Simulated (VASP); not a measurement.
## Ge2Sb2Te5: single point with PBE

Crystal: Ge2Sb2Te5.

```
CELL_PARAMETERS angstrom
4.27507 0.00000 0.00000
-2.13754 3.70232 0.00000
0.00000 0.00000 16.07556
ATOMIC_POSITIONS crystal
Ge 0.00000 0.00000 0.33132
Ge 0.00000 0.00000 0.66868
Sb 0.33333 0.66667 0.11210
Sb 0.66667 0.33333 0.88790
Te 0.00000 0.00000 0.00000
Te 0.33333 0.66667 0.79143
Te 0.66667 0.33333 0.20857
Te 0.33333 0.66667 0.40960
Te 0.66667 0.33333 0.59040
```

```yaml
Program: VASP 6.6.1
Task: single point
Functional: PBE
Potentials_or_basis: VASP PAW PBE potentials, release 64 (Ge_d, Sb, Te)
Cutoff: 520 eV
k_mesh: 12 × 12 × 2
Occupations: gaussian, width 0.03 eV
Spin: no spin polarisation
Dipole_correction: no
Further_INCAR_settings: ALGO = Normal; EDIFF = 1e-07; NBANDS = 44
```

| Item | Value |
| --- | --- |
| Pressure | 6.2 GPa |
| Largest force | 0.901 eV/Å |
| Band gap on the k mesh | zero (bands 34 and 35 overlap by 0.17 eV) |

Forces in eV/Å, atoms in the order of the input:
```
Ge   0.000  0.000 -0.468
Ge   0.000  0.000  0.468
Sb   0.000  0.000 -0.270
Sb   0.000  0.000  0.270
Te   0.000  0.000  0.000
Te   0.000  0.000 -0.870
Te   0.000  0.000  0.870
Te   0.000  0.000  0.901
Te   0.000  0.000 -0.901
```

Stress tensor (GPa, compression positive):
```
5.22 0.00 0.00
0.00 5.22 0.00
0.00 0.00 8.27
```

Levels at points of the mesh, in eV from the Fermi level:
| k point | band 32 | band 33 | band 34 | band 35 | band 36 | band 37 |
| --- | --- | --- | --- | --- | --- | --- |
| (0.00, 0.00, 0.00) | -1.32 | -1.18 | -0.40 | -0.09 | -0.09 | 0.47 |
| (0.50, 0.00, 0.00) | -1.72 | -1.03 | -0.47 | 0.73 | 1.05 | 1.41 |
| (0.00, 0.00, 0.50) | -1.33 | -1.19 | -0.41 | -0.04 | -0.04 | 0.48 |
| (0.50, 0.00, 0.50) | -1.66 | -1.35 | -0.28 | 0.27 | 0.86 | 1.80 |

Wall time 18 min on 1 thread of AMD EPYC 7R13 Processor (Zen 3), on a shared host, peak memory 0.55 GiB.

Caveat: the cell stands under pressure; spin-orbit coupling is left out, which moves the levels of the heavy elements; this functional lacks dispersion, which binds layers or chains, so the pressure and a relaxed spacing across them are unreliable.
